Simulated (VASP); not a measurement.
Runs of VASP 6.6.1 on CsI. The structure is that of space group P4/mmm (No. 123), or close to it. The cells are those of the table. 

| cell | gap on the mesh (eV) | pressure (GPa) |
| --- | --- | --- |
| a = 4.567, b = 4.567, c = 4.224 Å, 2 atoms | (a) | 2.1 |
| a = 4.567, b = 4.567, c = 4.909 Å, 2 atoms | 3.47 | -0.1 |
| a = 4.567, b = 4.567, c = 5.023 Å, 2 atoms | 3.32 | -0.3 |
| a = 4.567, b = 4.567, c = 4.966 Å, 2 atoms | (b) | -0.2 |
| a = 4.567, b = 4.567, c = 4.110 Å, 2 atoms | 3.41 | 2.7 |

Alike in all rows: task single point; level PBE; potentials or basis VASP PAW PBE potentials, release 64 (Cs_sv, I); no spin polarisation; k mesh 6 × 6 × 6; cutoff (eV) 500; smearing gaussian 0.05 eV.

Question: Fill in the values left out.

Answer: (a) 3.65; (b) 3.39.

Caveats: spin-orbit coupling is left out, which moves the levels of the heavy elements.

A k mesh can miss the band edges, and the runs leave out spin-orbit coupling on Cs, I.

Cost: 5 timed runs behind this (PBE single point; inputs of 2 atoms) took 30 to 40 s of wall time each (median 36 s), on one MPI rank of Intel Xeon Platinum 8375C (Ice Lake). Launch command: `mpirun -np 1 vasp_std > vasp.out`. The hosts were shared with other jobs.
